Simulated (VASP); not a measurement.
# GaN in VASP: single point with PBE+D3(BJ)

Aim: the single point of GaN with PBE+D3(BJ).

Program: VASP 6.6.1. These are calculated values, not measurements. Logs are shortened: lines on timing, memory, paths and dates and some standing lists are left out, and cuts for length are marked.

### Step 1. The cell of the first run

The cell holds a slab with vacuum, 2 atoms: a = 3.206 Å, b = 3.206 Å, c = 17.500 Å, α = 90.00°, β = 90.00°, γ = 120.00°.

### Step 2. Single point, PBE+D3(BJ)

INCAR

```
SYSTEM = GaN
PREC = Accurate ; ENCUT = 520
EDIFF = 1E-6 ; ISMEAR = 0
SIGMA = 0.05 ; LREAL = .FALSE.
LASPH = .TRUE. ; NELM = 120
ALGO = Normal ; ISIF = 2
LWAVE = .FALSE. ; LCHARG = .FALSE.
LDIPOL = .TRUE. ; IDIPOL = 3
DIPOL = 0.5 0.5 0.446 ; GGA = PE
IVDW = 12 ; NBANDS = 16
GGA_COMPAT = .FALSE. ; NELMDL = -8
```

KPOINTS

```
Automatic mesh
0
G
  9 9 1
  0 0 0
```

POSCAR

```
GaN
1.0
    3.2063209334      0.0000000000      0.0000000000
   -1.6031604667      2.7767553810      0.0000000000
    0.0000000000      0.0000000000     17.5000000000
Ga N
1 1
Direct
    0.3333333333      0.6666666667      0.4457142857
    0.0000000000      1.0000000000      0.4457142857
```

Potentials or basis: VASP PAW PBE potentials, release 64 (Ga_d, N).

On the command line:

```bash
$ cat potpaw_PBE.64/Ga_d/POTCAR potpaw_PBE.64/N/POTCAR > POTCAR
$ mpirun -np 1 vasp_std > vasp.out
```

OUTCAR:

```text
SYSTEM = GaN
   PREC = Accurate
   ENCUT = 520
   EDIFF = 1E-6
   ISMEAR = 0
   LREAL = .FALSE.
   LASPH = .TRUE.
   NELM = 120
   ISIF = 2
   GGA = PE
   IVDW = 12
   NELMDL = -8
 IVDW          = 12

 ion  position               nearest neighbor table
   1  0.333  0.667  0.446-   2 1.85   2 1.85   2 1.85
   2  0.000  0.000  0.446-   1 1.85   1 1.85   1 1.85

  LATTYP: Found a hexagonal cell.
 ALAT       =     3.2063209334
 C/A-ratio  =     5.4579689194

  Lattice vectors:

 A1 = (   3.2063209334,   0.0000000000,   0.0000000000)
 A2 = (  -1.6031604667,   2.7767553810,   0.0000000000)
 A3 = (   0.0000000000,   0.0000000000,  17.5000000000)

Analysis of symmetry for initial positions (statically):
=====================================================================
 Subroutine PRICEL returns:
 Original cell was already a primitive cell.

 Routine SETGRP: Setting up the symmetry group for a
 hexagonal supercell.

 Subroutine GETGRP returns: Found 12 space group operations
 (whereof  6 operations were pure point group operations)
 out of a pool of 24 trial point group operations.

The static configuration has the point symmetry C_3v.
 The point group associated with its full space group is D_3h.

Analysis of symmetry for dynamics (positions and initial velocities):
=====================================================================
 Subroutine PRICEL returns:
 Original cell was already a primitive cell.

 Routine SETGRP: Setting up the symmetry group for a
 hexagonal supercell.

 Subroutine GETGRP returns: Found 12 space group operations
 (whereof  6 operations were pure point group operations)
 out of a pool of 24 trial point group operations.

The dynamic configuration has the point symmetry C_3v.
 The point group associated with its full space group is D_3h.

 Subroutine INISYM returns: Found 12 space group operations
 (whereof  6 operations are pure point group operations),
 and found     1 'primitive' translations

----------------------------------------------------------------------------------------

                                     Primitive cell

  volume of cell :     155.8055

  direct lattice vectors                    reciprocal lattice vectors
     3.206320933  0.000000000  0.000000000     0.311883938  0.180066276  0.000000000
    -1.603160467  2.776755381  0.000000000     0.000000000  0.360132551  0.000000000
     0.000000000  0.000000000 17.500000000     0.000000000  0.000000000  0.057142857

  length of vectors
     3.206320933  3.206320933 17.500000000     0.360132551  0.360132551  0.057142857

  position of ions in fractional coordinates (direct lattice)
     0.333333333  0.666666667  0.445714286
     0.000000000  0.000000000  0.445714286

  ion indices of the primitive-cell ions
   primitive index   ion index
                 1           1
                 2           2

----------------------------------------------------------------------------------------

 KPOINTS: Automatic mesh

Automatic generation of k-mesh.
 Grid dimensions read from file:
 generate k-points for:    9    9    1

 Generating k-lattice:

  Cartesian coordinates                     Fractional coordinates (reciprocal lattice)
     0.034653771  0.020007364  0.000000000     0.111111111  0.000000000  0.000000000
     0.000000000  0.040014728  0.000000000     0.000000000  0.111111111  0.000000000
     0.000000000  0.000000000  0.057142857     0.000000000  0.000000000  1.000000000

  Length of vectors
     0.040014728  0.040014728  0.057142857

  Shift w.r.t. Gamma in fractional coordinates (k-lattice)
     0.000000000  0.000000000  0.000000000

 Subroutine IBZKPT returns following result:
 ===========================================

 Found     12 irreducible k-points:

 Following reciprocal coordinates:
            Coordinates               Weight
  0.000000  0.000000  0.000000      1.000000
  0.111111  0.000000  0.000000      6.000000
  0.222222  0.000000  0.000000      6.000000
  0.333333  0.000000  0.000000      6.000000
  0.444444  0.000000  0.000000      6.000000
  0.111111  0.111111  0.000000      6.000000
  0.222222  0.111111  0.000000     12.000000
  0.333333  0.111111  0.000000     12.000000
  0.444444  0.111111  0.000000      6.000000
  0.222222  0.222222  0.000000      6.000000
  0.333333  0.222222  0.000000     12.000000
  0.333333  0.333333  0.000000      2.000000
   k-points           NKPTS =     12   k-points in BZ     NKDIM =     12   number of bands    NBANDS=     16
   number of dos      NEDOS =    301   number of ions     NIONS =      2
   total plane-waves  NPLWV =  80640
   dimension x,y,z NGX =    24 NGY =   24 NGZ =  140
   dimension x,y,z NGXF=    48 NGYF=   48 NGZF=  280
   ions per type =               1   1
   NGX,Y,Z   is equivalent  to a cutoff of  12.44, 12.44, 13.30 a.u.
   NGXF,Y,Z  is equivalent  to a cutoff of  24.89, 24.89, 26.60 a.u.
 SYSTEM =  GaN
   PREC   = accura    normal or accurate (medium, high low for compatibility)
   ISTART =      0    job   : 0-new  1-cont  2-samecut
   ICHARG =      2    charge: 1-file 2-atom 10-const
   ISPIN  =      1    spin polarized calculation?
   LNONCOLLINEAR =      F non collinear calculations
   LSORBIT =      F    spin-orbit coupling
   LASPH  =      T    aspherical Exc in radial PAW
   ENCUT  =  520.0 eV  38.22 Ry    6.18 a.u.   5.96  5.96 32.54*2*pi/ulx,y,z
   NELM   =    120;   NELMIN=  2; NELMDL= -8     # of ELM steps
   EDIFF  = 0.1E-05   stopping-criterion for ELM
   LREAL  =      F    real-space projection
   EDIFFG = 0.1E-04   stopping-criterion for IOM
   NSW    =      0    number of steps for IOM
   IBRION =     -1    ionic relax: 0-MD 1-quasi-New 2-CG
   NFREE  =      0    steps in history (QN), initial steepest desc. (CG)
   ISIF   =      2    stress and relaxation
   ISYM   =      2    0-nonsym 1-usesym 2-fastsym
   POTIM  = 0.5000    time-step for ionic-motion
   TEBEG  =    0.0;   TEEND  =   0.0 temperature during run
   PSTRESS=    0.0 pullay stress
   NELECT =      18.0000    total number of electrons
   NUPDOWN=      -1.0000    fix difference up-down
   EMIN   =  10.00;   EMAX   =-10.00  energy-range for DOS
   EFERMI =   0.00;   METHOD = LEGACY
   ISMEAR =     0;   SIGMA  =   0.05  broadening in eV -4-tet -1-fermi 0-gaus
   EFERMI_NEDOS =   21; number of points for ismear=-14 and -15
   IALGO  =     38    algorithm
   IMIX   =      4    mixing-type and parameters
     AMIX     =   0.40;   BMIX     =  1.00
     AMIX_MAG =   1.60;   BMIX_MAG =  1.00
  volume/ion in A,a.u.               =      77.90       525.71
  Fermi-wavevector in a.u.,A,eV,Ry     =   0.797330  1.506735  8.649702  0.635735
  Thomas-Fermi vector in A             =   1.904026
   LORBIT       =      0    0 simple, 1 ext, 2 COOP (PROOUT), +10 PAW based schemes
   GGA     = PE    functional components
   LHFCALC =     F    Hartree Fock is set to
   AEXX    =    0.0000 exact exchange contribution
   IVDW    =    12    specifies the selected vdW correction
   LEPSILON=     F    determine dielectric tensor
   LRPA    =     F    only Hartree local field effects (RPA)
 non-spin polarized calculation
 Gauss-broadening in eV      SIGMA  =   0.05
  energy-cutoff  :      520.00
  volume of cell :      155.81
 maximum number of plane-waves:      4254
 NGX is ok and might be reduce to    24
   NGX = 11   NGY = 11   NGZ = 65

 dipolmoment           0.000000      0.000000      0.000063 electrons x Angstroem

 number of electron      17.9999994 magnetization

 dipolmoment           0.000000      0.000000     -0.000000 electrons x Angstroem

 Free energy of the ion-electron system (eV)
  ---------------------------------------------------
  ext. energy  EPLUGINS =         0.00000000
  ---------------------------------------------------
  free energy    TOTEN  =       -11.45440760 eV

  energy without entropy =      -11.45440760  energy(sigma->0) =      -11.45440760

 E-fermi :  -3.5199     XC(G=0):  -2.4975

 val. band max:       -3.7926758365   @ k =   0.3333   0.3333   0.0000
 cond. band min:      -1.6047879556   @ k =   0.0000   0.0000   0.0000
 fundamental gap:      2.1878878809
 Fermi energy:        -3.5198557681

 k-point     1 :       0.0000    0.0000    0.0000
  band No.  band energies     occupation
      1     -19.0763      2.00000
      2     -17.1492      2.00000
      3     -17.1492      2.00000
      4     -16.9057      2.00000
      5     -16.9057      2.00000
      6     -16.2373      2.00000
[... 8 lines left out ...]
     15       4.2162      0.00000
     16       4.6247      0.00000

 k-point     2 :       0.1111    0.0000    0.0000
  band No.  band energies     occupation
      1     -18.9840      2.00000
      2     -17.1551      2.00000
      3     -17.1147      2.00000
      4     -16.9207      2.00000
      5     -16.9079      2.00000
      6     -16.1700      2.00000
[... 8 lines left out ...]
     15       4.4843      0.00000
     16       4.6928      0.00000

 k-point     3 :       0.2222    0.0000    0.0000
  band No.  band energies     occupation
      1     -18.7638      2.00000
      2     -17.1520      2.00000
      3     -17.0251      2.00000
      4     -16.9577      2.00000
      5     -16.9134      2.00000
      6     -15.9512      2.00000
[... 8 lines left out ...]
     15       4.9529      0.00000
     16       4.9888      0.00000

 k-point     4 :       0.3333    0.0000    0.0000
  band No.  band energies     occupation
      1     -18.5532      2.00000
      2     -17.1167      2.00000
      3     -16.9984      2.00000
      4     -16.9197      2.00000
      5     -16.9191      2.00000
      6     -15.5556      2.00000
[... 8 lines left out ...]
     15       5.2967      0.00000
     16       5.6254      0.00000

 k-point     5 :       0.4444    0.0000    0.0000
  band No.  band energies     occupation
      1     -18.4476      2.00000
      2     -17.0782      2.00000
      3     -17.0242      2.00000
      4     -16.9238      2.00000
      5     -16.8473      2.00000
      6     -15.1345      2.00000
[... 8 lines left out ...]
     15       6.0496      0.00000
     16       6.4230      0.00000

 k-point     6 :       0.1111    0.1111    0.0000
  band No.  band energies     occupation
      1     -18.8274      2.00000
      2     -17.1611      2.00000
      3     -17.0490      2.00000
      4     -16.9456      2.00000
      5     -16.9129      2.00000
      6     -16.0254      2.00000
[... 8 lines left out ...]
     15       4.8579      0.00000
     16       4.9944      0.00000

 k-point     7 :       0.2222    0.1111    0.0000
  band No.  band energies     occupation
      1     -18.6125      2.00000
      2     -17.1487      2.00000
      3     -16.9817      2.00000
      4     -16.9496      2.00000
      5     -16.9213      2.00000
      6     -15.7029      2.00000
[... 8 lines left out ...]
     15       5.0661      0.00000
     16       5.3583      0.00000

 k-point     8 :       0.3333    0.1111    0.0000
  band No.  band energies     occupation
      1     -18.4609      2.00000
      2     -17.1115      2.00000
      3     -17.0122      2.00000
      4     -16.9289      2.00000
      5     -16.8692      2.00000
      6     -15.2423      2.00000
[... 8 lines left out ...]
     15       5.7821      0.00000
     16       6.1755      0.00000

 k-point     9 :       0.4444    0.1111    0.0000
  band No.  band energies     occupation
      1     -18.4125      2.00000
      2     -17.0902      2.00000
      3     -17.0240      2.00000
      4     -16.9319      2.00000
      5     -16.8395      2.00000
      6     -14.9794      2.00000
[... 8 lines left out ...]
     15       6.5955      0.00000
     16       6.6627      0.00000

 k-point    10 :       0.2222    0.2222    0.0000
  band No.  band energies     occupation
      1     -18.4613      2.00000
      2     -17.1400      2.00000
      3     -17.0028      2.00000
      4     -16.9356      2.00000
      5     -16.8781      2.00000
      6     -15.2757      2.00000
[... 8 lines left out ...]
     15       5.4672      0.00000
     16       6.0947      0.00000

 k-point    11 :       0.3333    0.2222    0.0000
  band No.  band energies     occupation
      1     -18.3772      2.00000
      2     -17.1224      2.00000
      3     -17.0139      2.00000
      4     -16.9472      2.00000
      5     -16.8467      2.00000
      6     -14.8688      2.00000
[... 8 lines left out ...]
     15       6.4820      0.00000
     16       6.7179      0.00000

 k-point    12 :       0.3333    0.3333    0.0000
  band No.  band energies     occupation
      1     -18.3433      2.00000
      2     -17.1277      2.00000
      3     -17.0103      2.00000
      4     -16.9586      2.00000
      5     -16.8447      2.00000
      6     -14.6933      2.00000
[... 8 lines left out ...]
     15       7.3593      0.00000
     16       7.7038      0.00000

------------------------ aborting loop because EDIFF is reached ----------------------------------------

 vacuum level on the upper side and lower side of the slab       (xc-potential included)        -0.105        -0.108

 Edisp (eV)   -0.17737

 E8    (eV) :    -0.0752

  FORCE on cell =-STRESS in cart. coord.  units (eV):
  Direction    XX          YY          ZZ          XY          YZ          ZX
  --------------------------------------------------------------------------------------
  -------------------------------------------------------------------------------------
  Total      -0.04991    -0.04991    -0.01394     0.00000     0.00000    -0.00000
  in kB      -0.51325    -0.51325    -0.14340     0.00000     0.00000    -0.00000
  external pressure =       -0.39 kB  Pullay stress =        0.00 kB

 VOLUME and BASIS-vectors are now :
 -----------------------------------------------------------------------------
  energy-cutoff  :      520.00
  volume of cell :      155.81
      direct lattice vectors                 reciprocal lattice vectors
     3.206320933  0.000000000  0.000000000     0.311883938  0.180066276  0.000000000
    -1.603160467  2.776755381  0.000000000     0.000000000  0.360132551  0.000000000
     0.000000000  0.000000000 17.500000000     0.000000000  0.000000000  0.057142857

 POSITION                                       TOTAL-FORCE (eV/Angst)
 -----------------------------------------------------------------------------------
     -0.00000      1.85117      7.80000        -0.000000      0.000000     -0.000000
      0.00000      0.00000      7.80000         0.000000     -0.000000      0.000000
 -----------------------------------------------------------------------------------
    total drift:                               -0.000006      0.000004      0.000193

  FREE ENERGIE OF THE ION-ELECTRON SYSTEM (eV)
  ---------------------------------------------------
  free  energy   TOTEN  =       -11.6317788751 eV

  energy  without entropy=      -11.6317788751  energy(sigma->0) =      -11.63177888

 vacuum level on the upper side and lower side of the slab         1.435         1.433
```

Run time: 47 s. Hardware: 1 thread of Intel Xeon Platinum 8488C (Sapphire Rapids), shared host; peak memory 0.26 GiB.

What came out:

```yaml
Free_energy: -11.6318 eV
Band_gap_on_the_k_mesh: 2.19 eV, indirect (least direct gap 2.48 eV)
Dispersion_energy_per_atom: -0.089 eV
```
